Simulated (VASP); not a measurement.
# Rb (Im-3m) in VASP: relaxation of volume and atoms at fixed shape with LDA

Aim: the relaxation of volume and atoms at fixed shape of Rb with LDA.

Everything below comes from runs of VASP 6.6.1. Logs are shortened: lines on timing, memory, paths and dates and some standing lists are left out, and cuts for length are marked.

### 1 The cell of the first run

Symmetry: Im-3m, No. 229, cubic system. The conventional cell has a = 5.605 Å, b = 5.605 Å, c = 5.605 Å, α = 90.00°, β = 90.00°, γ = 90.00°.

### 2 Relaxation of volume and atoms at fixed shape, LDA

INCAR

```
SYSTEM = Rb
  ALGO = Normal
  EDIFF = 1E-7
  EDIFFG = -0.02
  ENCUT = 500
  GGA_COMPAT = .FALSE.
  IBRION = 2
  ISIF = 8
  ISMEAR = -1
  LASPH = .TRUE.
  LCHARG = .FALSE.
  LREAL = .FALSE.
  LWAVE = .FALSE.
  NELM = 120
  NELMIN = 4
  NSW = 80
  PREC = Accurate
  SIGMA = 0.1
```

KPOINTS

```
k-points
0
G
  5 5 5
  0 0 0
```

POSCAR

```
Rb
1.0
    4.8540720000      0.0000000000      0.0000000000
   -1.6180239493      4.5764629880      0.0000000000
   -1.6180239493     -2.2882313865      3.9633332692
Rb
1
Direct
    0.0000000000      0.0000000000      0.0000000000
```

Potentials or basis: VASP PAW LDA potentials, release 64 (Rb_sv).

Started as:

```sh
$ cat potpaw_LDA.64/Rb_sv/POTCAR > POTCAR
$ mpirun -np 1 vasp_std > vasp.out
```

OUTCAR:

```text
SYSTEM = Rb
   EDIFF = 1E-7
   EDIFFG = -0.02
   ENCUT = 500
   IBRION = 2
   ISIF = 8
   ISMEAR = -1
   LASPH = .TRUE.
   LREAL = .FALSE.
   NELM = 120
   NELMIN = 4
   NSW = 80
   PREC = Accurate

 ion  position               nearest neighbor table
   1  0.000  0.000  0.000-

  LATTYP: Found a body centered cubic cell.
 ALAT       =     5.6049995518

  Lattice vectors:

 A1 = (   4.8540720000,   0.0000000000,   0.0000000000)
 A2 = (  -1.6180239493,   4.5764629880,   0.0000000000)
 A3 = (  -1.6180239493,  -2.2882313865,   3.9633332692)

Analysis of symmetry for initial positions (statically):
=====================================================================
 Subroutine PRICEL returns:
 Original cell was already a primitive cell.

 Routine SETGRP: Setting up the symmetry group for a
 body centered cubic supercell.

 Subroutine GETGRP returns: Found 48 space group operations
 (whereof 48 operations were pure point group operations)
 out of a pool of 48 trial point group operations.

The static configuration has the point symmetry O_h .

Analysis of symmetry for dynamics (positions and initial velocities):
=====================================================================
 Subroutine PRICEL returns:
 Original cell was already a primitive cell.

 Routine SETGRP: Setting up the symmetry group for a
 body centered cubic supercell.

 Subroutine GETGRP returns: Found 48 space group operations
 (whereof 48 operations were pure point group operations)
 out of a pool of 48 trial point group operations.

The dynamic configuration has the point symmetry O_h .

 Subroutine INISYM returns: Found 48 space group operations
 (whereof 48 operations are pure point group operations),
 and found     1 'primitive' translations

----------------------------------------------------------------------------------------

                                     Primitive cell

  volume of cell :      88.0434

  direct lattice vectors                    reciprocal lattice vectors
     4.854072000  0.000000000  0.000000000     0.206012601  0.072836451  0.126156430
    -1.618023949  4.576462988  0.000000000     0.000000000  0.218509360  0.126156430
    -1.618023949 -2.288231387  3.963333269     0.000000000  0.000000000  0.252312872

  length of vectors
     4.854072000  4.854072000  4.854072000     0.252312872  0.252312872  0.252312872

  position of ions in fractional coordinates (direct lattice)
     0.000000000  0.000000000  0.000000000

  ion indices of the primitive-cell ions
   primitive index   ion index
                 1           1

----------------------------------------------------------------------------------------

 KPOINTS: k-points

Automatic generation of k-mesh.
 Grid dimensions read from file:
 generate k-points for:    5    5    5

 Generating k-lattice:

  Cartesian coordinates                     Fractional coordinates (reciprocal lattice)
     0.041202520  0.014567290  0.025231286     0.200000000 -0.000000000 -0.000000000
     0.000000000  0.043701872  0.025231286     0.000000000  0.200000000  0.000000000
     0.000000000  0.000000000  0.050462574     0.000000000  0.000000000  0.200000000

  Length of vectors
     0.050462574  0.050462574  0.050462574

  Shift w.r.t. Gamma in fractional coordinates (k-lattice)
     0.000000000  0.000000000  0.000000000

 Subroutine IBZKPT returns following result:
 ===========================================

 Found     10 irreducible k-points:

 Following reciprocal coordinates:
            Coordinates               Weight
  0.000000  0.000000  0.000000      1.000000
  0.200000  0.000000 -0.000000     12.000000
  0.400000  0.000000 -0.000000     12.000000
  0.200000  0.200000 -0.000000     24.000000
  0.400000  0.200000 -0.000000     24.000000
  0.200000  0.200000  0.200000      8.000000
 -0.200000  0.200000  0.200000      6.000000
 -0.400000  0.400000  0.200000     24.000000
 -0.400000 -0.400000  0.200000      8.000000
 -0.400000  0.400000  0.400000      6.000000
   k-points           NKPTS =     10   k-points in BZ     NKDIM =     10   number of bands    NBANDS=      8
   number of dos      NEDOS =    301   number of ions     NIONS =      1
   total plane-waves  NPLWV =  46656
   dimension x,y,z NGX =    36 NGY =   36 NGZ =   36
   dimension x,y,z NGXF=    72 NGYF=   72 NGZF=   72
   ions per type =               1
   NGX,Y,Z   is equivalent  to a cutoff of  12.33, 12.33, 12.33 a.u.
   NGXF,Y,Z  is equivalent  to a cutoff of  24.66, 24.66, 24.66 a.u.
 SYSTEM =  Rb
   PREC   = accura    normal or accurate (medium, high low for compatibility)
   ISTART =      0    job   : 0-new  1-cont  2-samecut
   ICHARG =      2    charge: 1-file 2-atom 10-const
   ISPIN  =      1    spin polarized calculation?
   LNONCOLLINEAR =      F non collinear calculations
   LSORBIT =      F    spin-orbit coupling
   LASPH  =      T    aspherical Exc in radial PAW
   ENCUT  =  500.0 eV  36.75 Ry    6.06 a.u.   8.85  8.85  8.85*2*pi/ulx,y,z
   NELM   =    120;   NELMIN=  4; NELMDL= -5     # of ELM steps
   EDIFF  = 0.1E-06   stopping-criterion for ELM
   LREAL  =      F    real-space projection
   EDIFFG = -.2E-01   stopping-criterion for IOM
   NSW    =     80    number of steps for IOM
   IBRION =      2    ionic relax: 0-MD 1-quasi-New 2-CG
   NFREE  =      1    steps in history (QN), initial steepest desc. (CG)
   ISIF   =      8    stress and relaxation
   ISYM   =      2    0-nonsym 1-usesym 2-fastsym
   POTIM  = 0.5000    time-step for ionic-motion
   TEBEG  =    0.0;   TEEND  =   0.0 temperature during run
   PSTRESS=    0.0 pullay stress
   NELECT =       9.0000    total number of electrons
   NUPDOWN=      -1.0000    fix difference up-down
   EMIN   =  10.00;   EMAX   =-10.00  energy-range for DOS
   EFERMI =   0.00;   METHOD = LEGACY
   ISMEAR =    -1;   SIGMA  =   0.10  broadening in eV -4-tet -1-fermi 0-gaus
   EFERMI_NEDOS =   21; number of points for ismear=-14 and -15
   IALGO  =     38    algorithm
   IMIX   =      4    mixing-type and parameters
     AMIX     =   0.40;   BMIX     =  1.00
     AMIX_MAG =   1.60;   BMIX_MAG =  1.00
  volume/ion in A,a.u.               =      88.04       594.15
  Fermi-wavevector in a.u.,A,eV,Ry     =   0.765462  1.446513  7.972082  0.585931
  Thomas-Fermi vector in A             =   1.865587
   LORBIT       =      0    0 simple, 1 ext, 2 COOP (PROOUT), +10 PAW based schemes
   GGA     = CA    functional components
   LHFCALC =     F    Hartree Fock is set to
   AEXX    =    0.0000 exact exchange contribution
   IVDW    =     0    specifies the selected vdW correction
   LEPSILON=     F    determine dielectric tensor
   LRPA    =     F    only Hartree local field effects (RPA)
 conjugate gradient relaxation of ions
 non-spin polarized calculation
  energy-cutoff  :      500.00
  volume of cell :       88.04
 maximum number of plane-waves:      2258
   NGX = 17   NGY = 17   NGZ = 17

--------------------------------------- Ionic step        1  -------------------------------------------

 number of electron       9.0000000 magnetization

 Free energy of the ion-electron system (eV)
  ---------------------------------------------------
  ext. energy  EPLUGINS =         0.00000000
  ---------------------------------------------------
  free energy    TOTEN  =        -1.06915501 eV

  energy without entropy =       -1.04015025  energy(sigma->0) =       -1.05465263

------------------------ aborting loop because EDIFF is reached ----------------------------------------

  FORCE on cell =-STRESS in cart. coord.  units (eV):
  Direction    XX          YY          ZZ          XY          YZ          ZX
  --------------------------------------------------------------------------------------
  -------------------------------------------------------------------------------------
  Total       -0.2041336     -0.2041337     -0.2041337     -0.0000000     -0.0000000     -0.0000000
  in kB       -3.7147400     -3.7147400     -3.7147401     -0.0000000     -0.0000001     -0.0000001
  external PRESSURE =      -3.7147401 kB  Pullay stress =       0.0000000 kB

 VOLUME and BASIS-vectors are now :
 -----------------------------------------------------------------------------
  energy-cutoff  :      500.00
  volume of cell :       88.04
      direct lattice vectors                 reciprocal lattice vectors
     4.854072000  0.000000000  0.000000000     0.206012601  0.072836451  0.126156430
    -1.618023949  4.576462988  0.000000000     0.000000000  0.218509360  0.126156430
    -1.618023949 -2.288231387  3.963333269     0.000000000  0.000000000  0.252312872

 POSITION                                       TOTAL-FORCE (eV/Angst)
 -----------------------------------------------------------------------------------
      0.00000      0.00000      0.00000         0.000000     -0.000000      0.000000
 -----------------------------------------------------------------------------------
    total drift:                                0.000000      0.000000     -0.000000

  FREE ENERGIE OF THE ION-ELECTRON SYSTEM (eV)
  ---------------------------------------------------
  free  energy   TOTEN  =        -1.0691550084 eV

  energy  without entropy=       -1.0401502540  energy(sigma->0) =       -1.05465263

--------------------------------------- Ionic step        2  -------------------------------------------

 number of electron       9.0000000 magnetization

 E-fermi :  -0.0529     XC(G=0):  -5.8395

 val. band max:       -0.3943831228   @ k =   0.4000   0.0000  -0.0000
 cond. band min:       0.0212998396   @ k =  -0.4000   0.4000   0.2000
 fundamental gap:      0.4156829624
 Fermi energy:        -0.0528913755

 k-point     1 :       0.0000    0.0000    0.0000
  band No.  band energies     occupation
      1     -28.8327      2.00000
      2     -12.9259      2.00000
      3     -12.9259      2.00000
      4     -12.9259      2.00000
      5      -2.1380      2.00000
      6       3.5649      0.00000
      7       3.5649      0.00000
      8       3.5649      0.00000

 k-point     2 :       0.2000    0.0000   -0.0000
  band No.  band energies     occupation
      1     -28.8306      2.00000
      2     -12.9692      2.00000
      3     -12.9401      2.00000
      4     -12.9260      2.00000
      5      -1.6471      2.00000
      6       2.7806      0.00000
      7       3.0735      0.00000
      8       4.0317      0.00000
[... 143 lines left out ...]
 POSITION                                       TOTAL-FORCE (eV/Angst)
 -----------------------------------------------------------------------------------
      0.00000      0.00000      0.00000        -0.000000      0.000000      0.000000
 -----------------------------------------------------------------------------------
    total drift:                                0.000000      0.000000     -0.000000

  FREE ENERGIE OF THE ION-ELECTRON SYSTEM (eV)
  ---------------------------------------------------
  free  energy   TOTEN  =        -1.0828100732 eV

  energy  without entropy=       -1.0546825655  energy(sigma->0) =       -1.06874632

--------------------------------------- Ionic step        4  -------------------------------------------

 number of electron       9.0000000 magnetization

 Free energy of the ion-electron system (eV)
  ---------------------------------------------------
  ext. energy  EPLUGINS =         0.00000000
  ---------------------------------------------------
  free energy    TOTEN  =        -1.08324486 eV

  energy without entropy =       -1.05529261  energy(sigma->0) =       -1.06926874

 E-fermi :   0.2099     XC(G=0):  -6.1245

 val. band max:       -0.1594488309   @ k =   0.4000   0.0000  -0.0000
 cond. band min:       0.2856591987   @ k =  -0.4000   0.4000   0.2000
 fundamental gap:      0.4451080296
 Fermi energy:         0.2098974258

 k-point     1 :       0.0000    0.0000    0.0000
  band No.  band energies     occupation
      1     -28.5301      2.00000
      2     -12.6066      2.00000
      3     -12.6066      2.00000
      4     -12.6066      2.00000
      5      -2.0315      2.00000
      6       3.9109      0.00000
      7       3.9109      0.00000
      8       3.9109      0.00000

 k-point     2 :       0.2000    0.0000   -0.0000
  band No.  band energies     occupation
      1     -28.5267      2.00000
      2     -12.6689      2.00000
      3     -12.6264      2.00000
      4     -12.6068      2.00000
      5      -1.4915      2.00000
      6       3.0926      0.00000
      7       3.3794      0.00000
      8       4.4414      0.00000
[... 108 lines left out ...]
 POSITION                                       TOTAL-FORCE (eV/Angst)
 -----------------------------------------------------------------------------------
     -1.54661      4.37448      0.00000        -0.000000      0.000000      0.000000
 -----------------------------------------------------------------------------------
    total drift:                               -0.000000      0.000000     -0.000000

  FREE ENERGIE OF THE ION-ELECTRON SYSTEM (eV)
  ---------------------------------------------------
  free  energy   TOTEN  =        -1.0832448630 eV

  energy  without entropy=       -1.0552926100  energy(sigma->0) =       -1.06926874

 reached required accuracy - stopping structural energy minimisation
```

Wall time 24 s (1 thread of Intel Xeon (Emerald Rapids), shared host); peak memory 0.17 GiB.

Results:

```
Free energy                           : -1.0832 eV
Relaxed volume                        : 76.89 Å³/atom
Relaxed cell                          : a = 4.640 Å, b = 4.640 Å, c = 4.640 Å, α = 109.47°, β = 109.47°, γ = 109.47°
Space group after relaxing (to 0.1 Å) : Im-3m (No. 229)
Energy gained by relaxing             : 14.1 meV/atom
Ionic steps                           : 4
Pressure after relaxing               : 0.0 GPa
Band gap on the k mesh                : zero (an odd number of electrons rules out a gap without spin polarisation)
```

The path:
```
step  energy change (eV)  largest force (eV/Å)  pressure (GPa)  volume (Å³)
   1              0.0000                0.0000           -0.37        88.04
   2             -0.0055                0.0000           -0.31        85.47
   3             -0.0137                0.0000           -0.08        78.88
   4             -0.0141                0.0000            0.01        76.89
```

Final structure:
```
Rb
1.0
     4.63983    0.00000    0.00000
    -1.54661    4.37448    0.00000
    -1.54661   -2.18724    3.78841
Rb
1
Direct
  0.00000 0.00000 0.00000
```

Levels at points of the mesh, in eV from the Fermi level:
```csv
k point,band 2,band 3,band 4,band 5,band 6,band 7
"(0.00, 0.00, 0.00)",-12.82,-12.82,-12.82,-2.24,3.70,3.70
```

LDA usually gives volumes a few per cent too small. Zero-point motion and thermal expansion aren't in these numbers.

The gap in the log of VASP goes by the Fermi energy; the results here count the filled bands.